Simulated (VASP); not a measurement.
A run of VASP 6.6.1:

The input INCAR:

```
SYSTEM = Ti5Si2S
  PREC = Accurate
  ENCUT = 600
  EDIFF = 1E-6
  ISMEAR = 0
  SIGMA = 0.15
  LREAL = .FALSE.
  LASPH = .TRUE.
  NELM = 150
  ALGO = Normal
  ISIF = 3
  LWAVE = .FALSE.
  LCHARG = .FALSE.
  ISPIN = 2
  MAGMOM = 1 1 1 1 1 0 0 0
  LORBIT = 11
  LMAXMIX = 4
  GGA = PE
  IBRION = 2
  NSW = 36
  EDIFFG = -0.08
```

File KPOINTS:

```
regular mesh
0
G
  3 3 3
  0 0 0
```

The input POSCAR:

```
Ti5Si2S
1.0
   -3.5332222500      3.5332222500      2.9022530800
    3.5332222500     -3.5332222500      2.9022530800
    3.5332222500      3.5332222500     -2.9022530800
Ti Si S
5 2 1
Direct
    0.2469537000      0.2469537000      0.4939074100
    0.7530463000      0.7530463000      0.5060925900
    0.2469537000      0.7530463000      0.0000000000
    0.7530463000      0.2469537000      0.0000000000
    0.5000000000      0.5000000000      0.0000000000
    0.5000000000      0.0000000000      0.5000000000
    0.0000000000      0.5000000000      0.5000000000
    0.0000000000      0.0000000000      0.0000000000
```

Potentials or basis: VASP PAW PBE potentials, release 64 (Ti_sv, Si, S).

Run with:

```console
$ cat potpaw_PBE.64/Ti_sv/POTCAR potpaw_PBE.64/Si/POTCAR potpaw_PBE.64/S/POTCAR > POTCAR
$ mpirun -np 1 vasp_std > vasp.out
```

Hardware: 1 thread of Intel(R) Xeon(R) 6975P-C (Granite Rapids), with other jobs on the host.

Q: How long does it take, and how much memory?

A: It took 7.9 min on 1 thread of Intel(R) Xeon(R) 6975P-C (Granite Rapids), with other jobs on the host, peak memory 0.45 GiB. Counts: scf iterations 84, k points 6, ion steps 6.
